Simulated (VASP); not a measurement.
Here is a VASP 6.6.1 calculation.

The input INCAR:

```
SYSTEM = Ge2Sb
ALGO = Normal ; EDIFF = 1E-7
EDIFFG = -0.04 ; ENCUT = 500
GGA = PE ; GGA_COMPAT = .FALSE.
IBRION = 2 ; ISIF = 3
ISMEAR = 0 ; LASPH = .TRUE.
LCHARG = .FALSE. ; LREAL = .FALSE.
LWAVE = .FALSE. ; NELM = 120
NELMIN = 4 ; NSW = 90
PREC = Accurate ; SIGMA = 0.1
```

File KPOINTS:

```
k-points
0
G
  6 6 6
  0 0 0
```

The input POSCAR:

```
Ge2Sb
1.0
    4.8185737658      0.0000000000      0.0000000000
   -2.4092868829      4.1730072912      0.0000000000
    0.0000000000      0.0000000000      3.3031143702
Ge Sb
2 1
Direct
    0.3333333333      0.6666666667      0.5000000000
    0.6666666667      0.3333333333      0.5000000000
    0.0000000000      0.0000000000      0.0000000000
```

Potentials or basis: VASP PAW PBE potentials, release 64 (Ge_d, Sb).

Command:

```bash
$ cat potpaw_PBE.64/Ge_d/POTCAR potpaw_PBE.64/Sb/POTCAR > POTCAR
$ mpirun -np 1 vasp_std > vasp.out
```

**Question.** What does it give for the relaxed volume?

**Answer.** 22.06 Å³/atom.

**Question.** Predict the relaxed cell.

**Answer.** a = 4.854 Å, b = 4.854 Å, c = 3.244 Å, α = 90.00°, β = 90.00°, γ = 120.00°.

**Question.** Estimate the space group after relaxing (to 0.1 Å).

**Answer.** P6/mmm (No. 191).

Final structure:
```
Ge Sb
1.0
     4.85406    0.00000    0.00000
    -2.42703    4.20374    0.00000
     0.00000    0.00000    3.24357
Ge Sb
2 1
Direct
  0.33333 0.66667 0.50000
  0.66667 0.33333 0.50000
  0.00000 0.00000 0.00000
```

Caveat: the highest band is partly filled, so the run has too few bands; an odd number of electrons without spin polarisation forces a metal; a magnetic or distorted state may lie lower.

Cost: the PBE cell relaxation behind this (3 atoms in its input) took 52 s on one MPI rank of Intel Xeon 8481C. The host was shared with other jobs.
